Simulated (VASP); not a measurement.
Wanted: the native input for a VASP 6.6.1 run.

| Item | Value |
| --- | --- |
| Task | single point |
| Functional | PBE |
| Dispersion | D3(BJ) |
| Potentials or basis | VASP PAW PBE potentials, release 64 (Si) |
| Cutoff | 520 eV |
| k mesh | 2 × 2 × 2 |
| Occupations | gaussian, width 0.05 eV |
| Spin | no spin polarisation |
| Dipole correction | no |
| Further INCAR settings | LREAL = Auto; ALGO = Normal; EDIFF = 1e-06; NBANDS = 48 |

The structure of Si (a cell with a defect) lies in POSCAR:

```
Si
1.0
    0.0000000000      5.4300000000      5.4300000000
    5.4300000000      0.0000000000      5.4300000000
    5.4300000000      5.4300000000      0.0000000000
Si
17
Direct
   -0.0118968692     -0.0119018416      0.0350885820
    0.1254492634      0.1254369245      0.1338835175
    0.0061933702      0.0061823204      0.5056073665
    0.1128524862      0.1128419890      0.6608545120
    0.0108399632      0.4970587477     -0.0055685083
    0.1254536832      0.6146183241      0.1338809392
    0.0061940147      0.4814078269      0.5056056169
    0.1472077348      0.6178491713      0.6164756906
    0.4970690608      0.0108353591     -0.0055731123
    0.6146246777      0.1254441989      0.1338810313
    0.4814199816      0.0061829650      0.5056045120
    0.6178599448      0.1471964088      0.6164761510
    0.4970732044      0.4970617864     -0.0055787293
    0.6394193370      0.6394165746      0.0811388582
    0.5149880295      0.5149745856      0.4544620626
    0.6178697053      0.6178590239      0.6164733886
    0.7740570902      0.7740471455      0.6772552486
```

The input as run:

INCAR

```
SYSTEM = Si
ALGO     = Normal         ! electronic algorithm
EDIFF    = 1E-6           ! SCF threshold, eV
ENCUT    = 520            ! plane-wave cutoff, eV
GGA      = PE             ! functional
ISIF     = 2              ! what is computed and relaxed
ISMEAR   = 0              ! smearing method
IVDW     = 12             ! dispersion correction
LASPH    = .True.         ! aspherical terms in the spheres
LCHARG   = .False.        ! write CHGCAR
LREAL    = Auto         
LWAVE    = .False.        ! write WAVECAR
NBANDS   = 48             ! bands
NELM     = 60             ! most SCF steps
PREC     = Accurate       ! precision mode
SIGMA    = 0.05           ! smearing width, eV
```

KPOINTS

```
k-points
0
Gamma
  2 2 2
  0 0 0
```

Potentials or basis: VASP PAW PBE potentials, release 64 (Si).

Command:

```console
$ cat potpaw_PBE.64/Si/POTCAR > POTCAR
$ mpirun -np 1 vasp_std > vasp.out
```

Results of the run:

```yaml
Pressure: 1.9 GPa
Largest_force: 0.535 eV/Å
Band_gap_on_the_k_mesh: zero (bands 34 and 35 overlap by 0.10 eV)
Dispersion_energy_per_atom: -0.332 eV
```

Caveat: the k points lie up to 0.50 Å⁻¹ apart.

Run time: 2.5 min on 1 thread of AMD EPYC 9R45 96-Core Processor (Zen 5), on a shared host, peak memory 0.43 GiB.
